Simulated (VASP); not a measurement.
Set up this calculation in VASP 6.6.1, as the native input.

* Task: single point
* Functional: r2SCAN
* Potentials or basis: VASP PAW PBE potentials, release 64 (Sc_sv)
* Cutoff: 550 eV
* k mesh: 14 × 14 × 14
* Occupations: fermi-dirac, width 0.1 eV
* Spin: no spin polarisation
* Dipole correction: no
* Further INCAR settings: ALGO = Normal; EDIFF = 1e-06; NBANDS = 12

The system is Sc.

```
Sc
1.0
    -1.69139    1.69139    1.69139
     1.69139   -1.69139    1.69139
     1.69139    1.69139   -1.69139
Sc
1
Direct
  0.00000 0.00000 0.00000
```

This isn't the form of Sc at room conditions, which is hcp.

The input as run:

POSCAR

```
Sc
1.0
   -1.6913930000      1.6913930000      1.6913930000
    1.6913930000     -1.6913930000      1.6913930000
    1.6913930000      1.6913930000     -1.6913930000
Sc
1
Direct
    0.0000000000      0.0000000000      0.0000000000
```

INCAR.step1

```
SYSTEM = Sc
  PREC = Accurate
  ENCUT = 550
  ISMEAR = -1
  SIGMA = 0.1
  LREAL = .FALSE.
  LASPH = .TRUE.
  NELM = 120
  NBANDS = 12
  GGA = PE
  ALGO = Normal
  EDIFF = 1E-5
  LWAVE = .TRUE.
  LCHARG = .FALSE.
  GGA_COMPAT = .FALSE.
```

INCAR.step2

```
SYSTEM = Sc
  PREC = Accurate
  ENCUT = 550
  EDIFF = 1E-6
  ISMEAR = -1
  SIGMA = 0.1
  LREAL = .FALSE.
  LASPH = .TRUE.
  NELM = 120
  ALGO = Normal
  ISIF = 2
  LWAVE = .FALSE.
  LCHARG = .FALSE.
  METAGGA = R2SCAN
  LMIXTAU = .TRUE.
  NBANDS = 12
  ISTART = 1
  GGA_COMPAT = .FALSE.
```

KPOINTS

```
Automatic mesh
0
G
  14 14 14
  0 0 0
```

Potentials or basis: VASP PAW PBE potentials, release 64 (Sc_sv).

Launch:

```bash
$ cat potpaw_PBE.64/Sc_sv/POTCAR > POTCAR
$ cp INCAR.step1 INCAR
$ mpirun -np 1 vasp_std > vasp.out
$ cp INCAR.step2 INCAR
$ mpirun -np 1 vasp_std > vasp.out
```

It gave:

* Pressure: 21.5 GPa
* Band gap on the k mesh: zero (an odd number of electrons rules out a gap without spin polarisation)

Caveat: the cell stands under pressure; the PAW data sets were made with another functional, which shifts forces and pressure a little.

Wall time 43 s on 1 thread of Intel Xeon 8481C, on a shared host, peak memory 0.16 GiB.
